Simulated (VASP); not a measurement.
Set up this calculation in VASP 6.6.1, as the native input.

```yaml
Task: single point
Functional: HSE06
Potentials_or_basis: VASP PAW PBE potentials, release 64 (K_sv, Ba_sv, I)
Cutoff: 520 eV
k_mesh: 3 × 3 × 3
Occupations: gaussian, width 0.01 eV
Spin: no spin polarisation
Dipole_correction: no
Grid_for_exact_exchange_PRECFOCK: Fast
Further_INCAR_settings: ALGO = Normal; EDIFF = 1e-06; NBANDS = 28
Share_of_exact_exchange: 0.25
Screening_parameter: 0.2079 1/Å
```

The system is KBaI3.

```xyz
5
Lattice="6.7192 0.0000 0.0000 0.0000 6.7192 0.0000 0.0000 0.0000 6.7192" Properties=species:S:1:pos:R:3 pbc="T T T"
K     0.0000    0.0000    0.0000
Ba    3.3596    3.3596    3.3596
I     3.3596    3.3596    0.0000
I     3.3596    0.0000    3.3596
I     0.0000    3.3596    3.3596
```

One way to write it, as run:

POSCAR

```
KBaI3
1.0
    6.7191903973      0.0000000000      0.0000000000
    0.0000000000      6.7191903973      0.0000000000
    0.0000000000      0.0000000000      6.7191903973
K Ba I
1 1 3
Direct
    0.0000000000      0.0000000000      0.0000000000
    0.5000000000      0.5000000000      0.5000000000
    0.5000000000      0.5000000000      0.0000000000
    0.5000000000      0.0000000000      0.5000000000
    0.0000000000      0.5000000000      0.5000000000
```

INCAR.step1

```
PREC = Accurate
ENCUT = 520
EDIFF = 1E-5
ISMEAR = 0
SIGMA = 0.01
LREAL = F
LASPH = T
NELM = 80
ALGO = Normal
ISIF = 2
LWAVE = T
LCHARG = F
NBANDS = 28
GGA = PE
```

INCAR.step2

```
PREC = Accurate
ENCUT = 520
EDIFF = 1E-6
ISMEAR = 0
SIGMA = 0.01
LREAL = F
LASPH = T
NELM = 80
ALGO = Normal
ISIF = 2
LWAVE = F
LCHARG = F
GGA = PE
LHFCALC = T
HFSCREEN = 0.2079
PRECFOCK = Fast
NBANDS = 28
ISTART = 1
```

KPOINTS

```
Automatic mesh
0
Gamma
  3 3 3
```

Potentials or basis: VASP PAW PBE potentials, release 64 (K_sv, Ba_sv, I).

Command:

```sh
$ cat potpaw_PBE.64/K_sv/POTCAR potpaw_PBE.64/Ba_sv/POTCAR potpaw_PBE.64/I/POTCAR > POTCAR
$ cp INCAR.step1 INCAR
$ mpirun -np 1 vasp_std > vasp.out
$ cp INCAR.step2 INCAR
$ mpirun -np 1 vasp_std > vasp.out
```

Results of the run:

```
Pressure               : 0.1 GPa
Band gap on the k mesh : 4.14 eV (least direct gap 4.22 eV)
```

Caveat: the PAW data sets were made with another functional, which shifts forces and pressure a little; spin-orbit coupling is left out, which moves the levels of the heavy elements; an odd mesh through Γ misses points on the zone boundary, where band edges can lie.

It took 16 min on 1 thread of Intel Xeon 8481C, on a shared host, peak memory 0.49 GiB.
